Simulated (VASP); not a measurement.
## Al15CoN16 (a cell with a defect): single point with PBE

System: Al15CoN16 (a cell with a defect).

```
CELL_PARAMETERS angstrom
6.22600 0.00000 0.00000
-3.11300 5.39187 0.00000
0.00000 0.00000 9.96200
ATOMIC_POSITIONS crystal
Co 0.16732 0.33382 0.00399
Al 0.16720 0.33372 0.49684
Al 0.16963 0.83495 0.99848
Al 0.16719 0.83372 0.49981
Al 0.66603 0.33134 0.99848
Al 0.66720 0.33372 0.49982
Al 0.66604 0.83496 0.99848
Al 0.66720 0.83372 0.49982
Al 0.33359 0.16733 0.24925
Al 0.33363 0.16733 0.75106
Al 0.33358 0.66649 0.24925
Al 0.33363 0.66657 0.75105
Al 0.83439 0.16732 0.24925
Al 0.83441 0.16733 0.75108
Al 0.83386 0.66706 0.24808
Al 0.83388 0.66707 0.75069
N 0.16718 0.33370 0.20615
N 0.16722 0.33374 0.68791
N 0.16738 0.83381 0.19096
N 0.16569 0.83297 0.68914
N 0.66710 0.33353 0.19096
N 0.66798 0.33525 0.68915
N 0.66710 0.83381 0.19096
N 0.66799 0.83298 0.68915
N 0.33518 0.16574 0.44135
N 0.34018 0.16081 0.93757
N 0.33518 0.66968 0.44136
N 0.34020 0.67967 0.93756
N 0.83124 0.16574 0.44135
N 0.82141 0.16084 0.93759
N 0.83386 0.66705 0.43940
N 0.83389 0.66708 0.94098
```

* Program: VASP 6.6.1
* Task: single point
* Functional: PBE
* Potentials or basis: VASP PAW PBE potentials, release 64 (Co, Al, N)
* Cutoff: 520 eV
* k mesh: 4 × 4 × 2
* Occupations: fermi-dirac, width 0.01 eV
* Spin: collinear spin, ferromagnetic start
* Dipole correction: no
* Charge: -1
* Further INCAR settings: LREAL = Auto; ALGO = Normal; EDIFF = 1e-07; NBANDS = 93; NELECT = 135.0

```yaml
Largest_force: 0.027 eV/Å
Net_moment: 3.00 μB per cell
Site_moments: Co +2.30; Al +0.00; N +0.05, +0.01, -0.00, +0.00, +0.08 (each value once) μB
Valence_electrons_inside_the_program's_atomic_spheres: Co 8.19; Al 0.81, 0.83, 0.82 (each value once); N 3.86, 3.87, 3.88, 3.85 (each value once)
```

Forces in eV/Å, atoms in the order of the input:
```
Co  -0.002 -0.002 -0.009
Al   0.000  0.000 -0.027
Al  -0.001  0.001  0.003
Al   0.003  0.001  0.005
Al   0.001  0.001  0.002
Al  -0.002 -0.007  0.004
Al   0.001  0.001  0.002
Al  -0.007  0.001  0.005
Al  -0.006  0.002 -0.003
Al  -0.005  0.002 -0.007
Al  -0.001 -0.007 -0.004
Al  -0.002 -0.005 -0.007
Al   0.007  0.004 -0.004
Al   0.005  0.003 -0.008
Al   0.002  0.003  0.000
Al  -0.001 -0.001 -0.007
N    0.002  0.002  0.002
N    0.000  0.000  0.001
N    0.003  0.002 -0.009
N    0.005  0.003  0.003
N    0.000 -0.003 -0.009
N    0.001 -0.004  0.004
N   -0.002  0.002 -0.009
N   -0.003  0.003  0.003
N    0.004 -0.002  0.006
N    0.011 -0.006  0.014
N    0.000  0.004  0.005
N    0.001  0.012  0.015
N   -0.003 -0.002  0.006
N   -0.012 -0.007  0.014
N    0.000  0.000 -0.002
N    0.000  0.000  0.011
```

Levels at points of the mesh, in eV from the Fermi level:
Spin up:
| k point | band 66 | band 67 | band 68 | band 69 | band 70 | band 71 | band 72 | band 73 |
| --- | --- | --- | --- | --- | --- | --- | --- | --- |
| (0.00, 0.00, 0.00) | -1.46 | -1.13 | -0.61 | -0.61 | 1.80 | 2.90 | 2.90 | 2.93 |
| (0.50, 0.00, 0.00) | -1.50 | -1.34 | -0.99 | -0.78 | 3.44 | 3.44 | 3.74 | 3.81 |
| (0.00, 0.50, 0.00) | -1.50 | -1.34 | -0.99 | -0.78 | 3.44 | 3.44 | 3.74 | 3.81 |
| (0.50, 0.50, 0.00) | -1.50 | -1.34 | -0.99 | -0.78 | 3.44 | 3.44 | 3.74 | 3.81 |
| (0.00, 0.00, 0.50) | -1.44 | -1.29 | -0.62 | -0.62 | 2.58 | 2.59 | 2.63 | 2.75 |
| (0.50, 0.00, 0.50) | -1.51 | -1.33 | -0.97 | -0.78 | 3.59 | 3.60 | 3.66 | 3.71 |
| (0.00, 0.50, 0.50) | -1.51 | -1.33 | -0.97 | -0.78 | 3.59 | 3.60 | 3.66 | 3.70 |
| (0.50, 0.50, 0.50) | -1.51 | -1.33 | -0.97 | -0.78 | 3.59 | 3.60 | 3.66 | 3.70 |
Spin down:
| k point | band 63 | band 64 | band 65 | band 66 | band 67 | band 68 | band 69 | band 70 |
| --- | --- | --- | --- | --- | --- | --- | --- | --- |
| (0.00, 0.00, 0.00) | -2.72 | -2.50 | -0.37 | -0.37 | 0.95 | 1.17 | 1.17 | 1.85 |
| (0.50, 0.00, 0.00) | -2.83 | -2.75 | -0.40 | -0.25 | 0.78 | 1.16 | 1.19 | 3.49 |
| (0.00, 0.50, 0.00) | -2.83 | -2.75 | -0.40 | -0.25 | 0.78 | 1.16 | 1.19 | 3.49 |
| (0.50, 0.50, 0.00) | -2.83 | -2.75 | -0.40 | -0.25 | 0.78 | 1.16 | 1.19 | 3.49 |
| (0.00, 0.00, 0.50) | -2.77 | -2.77 | -0.36 | -0.36 | 0.86 | 1.13 | 1.14 | 2.59 |
| (0.50, 0.00, 0.50) | -2.84 | -2.76 | -0.41 | -0.24 | 0.77 | 1.17 | 1.19 | 3.60 |
| (0.00, 0.50, 0.50) | -2.84 | -2.76 | -0.41 | -0.24 | 0.77 | 1.17 | 1.19 | 3.60 |
| (0.50, 0.50, 0.50) | -2.84 | -2.76 | -0.41 | -0.24 | 0.77 | 1.17 | 1.19 | 3.60 |

Run time: 20 min on 8 MPI ranks on AMD EPYC 7R43 64-Core Processor (Zen 3), on a shared host, peak memory 1.1 GiB a rank.

Caveat: the cell carries a net charge on a neutralising background, which shifts energy and pressure; the cell is charged against a uniform background, so pressure and absolute levels hang on convention.
